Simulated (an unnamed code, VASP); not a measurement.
## One calculation of MgSe, two programs

Contents of POSCAR:

```
MgSe
1.0
    0.0000000000      2.9735414862      2.9438060713
    2.9735414862      0.0000000000      2.9438060713
    2.9735414862      2.9735414862      0.0000000000
Mg Se
1 1
Direct
    0.0000000000      0.0000000000      0.0000000000
    0.2500000000      0.2500000000      0.2500000000
```

File INCAR.step1:

```
ALGO = Normal
EDIFF = 1E-5
ENCUT = 660
GGA = PE
GGA_COMPAT = False
ISMEAR = 0
LASPH = True
LCHARG = False
LREAL = False
LWAVE = True
NBANDS = 11
NELM = 120
PREC = Accurate
SIGMA = 0.01
```

The input INCAR.step2:

```
ALGO = Normal
EDIFF = 1E-6
ENCUT = 660
GGA_COMPAT = False
ISIF = 2
ISMEAR = 0
ISTART = 1
LASPH = True
LCHARG = False
LMIXTAU = True
LREAL = False
LWAVE = False
METAGGA = R2SCAN
NBANDS = 11
NELM = 120
PREC = Accurate
SIGMA = 0.01
```

File KPOINTS:

```
k-points
0
Gamma
  8 8 8
```

Input for the unnamed code:

```yaml
crystal:
  lattice:
    - [0.0, 2.9735414862, 2.9438060713]
    - [2.9735414862, 0.0, 2.9438060713]
    - [2.9735414862, 2.9735414862, 0.0]
  atoms:
    - { symbol: Mg, position: [0.0, 0.0, 0.0] }
    - { symbol: Se, position: [0.25, 0.25, 0.25] }
kpoints:
  mp_grid: { grid: [8, 8, 8] }
  band_path:
    path:
      - [0.0, 0.0, 0.0]
      - [-0.5, -0.5, 0.0]
      - [-0.375, -0.375, 0.25]
      - [-0.375, 0.0, 0.375]
      - [0.0, 0.0, 0.5]
      - [-0.5, -0.25, 0.25]
    npoints: 1
hamiltonian:
  xc: r2scan
scf:
  occupations: { method: fixed }
  n_extra_bands: 4
output:
  forces: true
  stress: true
  eigenvalues: true
```

Change from the starting cell: uniaxial_z strain -1.0%.

Alike in both runs: task single point; functional r2SCAN; k mesh 8 × 8 × 8; no spin polarisation.

|  | VASP | unnamed code |
| --- | --- | --- |
| version | VASP 6.6.1 | unnamed code |
| potentials or method | VASP PAW PBE potentials, release 64 (Mg, Se) | plane waves, PAW |
| plane-wave cutoff (eV) | 660 | 500 |
| occupations | gaussian, width 0.01 eV | fixed |
| valence electrons in the cell | 8 | 26 |

The unnamed code gave:

| Quantity | Value |
| --- | --- |
| gap on the k mesh at the Fermi level (eV) | 3.36 |
| pressure (GPa) | 0.5 |
| traceless stress, the component that is largest in VASP (GPa) | 0.13 |

**Question.** Which values does VASP return?

**Answer.** gap on the k mesh at the Fermi level (eV): 3.35; pressure (GPa): 0.3; traceless stress, the component that is largest in VASP (GPa): 0.13.

VASP's potentials were made for PBE, not for r2SCAN. VASP's potentials hold 8 valence electrons a cell and the unnamed code's 26, so a difference there can come from the potentials and not from the codes.

Time and hardware:

- unnamed code: 4 s of wall time on 2 threads of an AMD EPYC 7R13 (Zen 3), started by `dft run input.yaml --threads 2 --pin off --max-ram 29491MiB --backend cpu --events-out ev --progress --plain --runs-dir out`.

Each run was timed once on a host shared with other jobs, which can slow it. A run may also have computed things that aren't shown. The unnamed code was a development build. These times show the scale of the cost.
